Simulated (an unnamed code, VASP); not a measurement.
## One calculation of RbMgSbO3, two programs

Contents of POSCAR:

```
RbMgSbO3
1.0
    3.0914557107      1.7848527868      3.9784741498
   -3.0914557107      1.7848527868      3.9784741498
    0.0000000000     -3.5697055735      3.9784741498
Rb Mg Sb O
1 1 1 3
Direct
    0.8779837598      0.8779837598      0.8779837598
    0.3319735932      0.3319735932      0.3319735932
    0.5754906610      0.5754906610      0.5754906610
    0.4945870290      0.4945870290      0.9658740480
    0.9658740480      0.4945870290      0.4945870290
    0.4945870290      0.9658740480      0.4945870290
```

Contents of INCAR.step1:

```
  PREC = Accurate
  ENCUT = 920
  ISMEAR = 0
  SIGMA = 0.05
  LREAL = F
  LASPH = T
  NELM = 120
  NBANDS = 35
  GGA = PE
  ALGO = Normal
  EDIFF = 1E-5
  LWAVE = T
  LCHARG = F
  GGA_COMPAT = F
```

The input INCAR.step2:

```
  PREC = Accurate
  ENCUT = 920
  EDIFF = 1E-6
  ISMEAR = 0
  SIGMA = 0.05
  LREAL = F
  LASPH = T
  NELM = 120
  ALGO = Normal
  ISIF = 2
  LWAVE = F
  LCHARG = F
  METAGGA = R2SCAN
  LMIXTAU = T
  NBANDS = 35
  ISTART = 1
  GGA_COMPAT = F
```

File KPOINTS:

```
Automatic mesh
0
Gamma
  6 6 6
```

Input for the unnamed code:

```yaml
crystal:
  lattice:
    - [3.0914557107, 1.7848527868, 3.9784741498]
    - [-3.0914557107, 1.7848527868, 3.9784741498]
    - [0.0, -3.5697055735, 3.9784741498]
  atoms:
    - { symbol: Rb, position: [0.8779837598, 0.8779837598, 0.8779837598] }
    - { symbol: Mg, position: [0.3319735932, 0.3319735932, 0.3319735932] }
    - { symbol: Sb, position: [0.575490661, 0.575490661, 0.575490661] }
    - { symbol: O, position: [0.494587029, 0.494587029, 0.965874048] }
    - { symbol: O, position: [0.965874048, 0.494587029, 0.494587029] }
    - { symbol: O, position: [0.494587029, 0.965874048, 0.494587029] }
basis:
  ecutwfc: 500
kpoints:
  mp_grid: { grid: [6, 6, 6] }
hamiltonian:
  xc: r2scan
scf:
  occupations: { method: gaussian, width: 0.05 }
output:
  forces: true
  stress: true
  eigenvalues: true
```

Change from the starting cell: strain -0.0100 x Voigt [0, 0, 1, 0, 0, 0].

Alike in both runs: task single point; functional r2SCAN; k mesh 6 × 6 × 6; occupations gaussian, width 0.05 eV; no spin polarisation.

|  | VASP | unnamed code |
| --- | --- | --- |
| version | VASP 6.6.1 | unnamed code |
| potentials or method | VASP PAW PBE potentials, release 64 (Rb_sv, Mg_sv, Sb_d_GW, O) | scalar-relativistic, plane waves, PAW |
| plane-wave cutoff (eV) | 920 | 500 |
| valence electrons in the cell | 52 | 52 |

```csv
,VASP,unnamed code,unnamed code less VASP
gap on the k mesh at the Fermi level (eV),3.56,3.56,+0.004
least direct gap on the mesh (eV),3.56,3.56,+0.004
pressure (GPa),0.8,0.5,-0.36
"traceless stress, the component that is largest in VASP (GPa)",0.11,0.29,+0.177
rms of the force components (eV/Å),0.114,0.067,-0.0464
```

VASP's potentials were made for PBE, not for r2SCAN. Atom by atom the forces differ by 0.049 eV/Å (rms over components).

Neither program's run includes spin-orbit coupling.

Time and hardware:

|  | unnamed code | VASP |
| --- | --- | --- |
| wall time | 30 s | not given |
| run on | 1 thread | 1 core |
| processor | Arm Neoverse V1 | Intel Xeon Platinum 8259CL (Skylake/Cascade Lake) |
| launch command | `dft run input.yaml --threads 1 --pin off --max-ram 2560MiB --backend cpu --events-out ev --progress --plain --runs-dir out` | `mpirun -np 1 vasp_std > vasp.out` |

Each run was timed once on a shared host, so it is rough. A time includes anything else that the run computed. The unnamed code was a development build. These times show the scale of the cost.
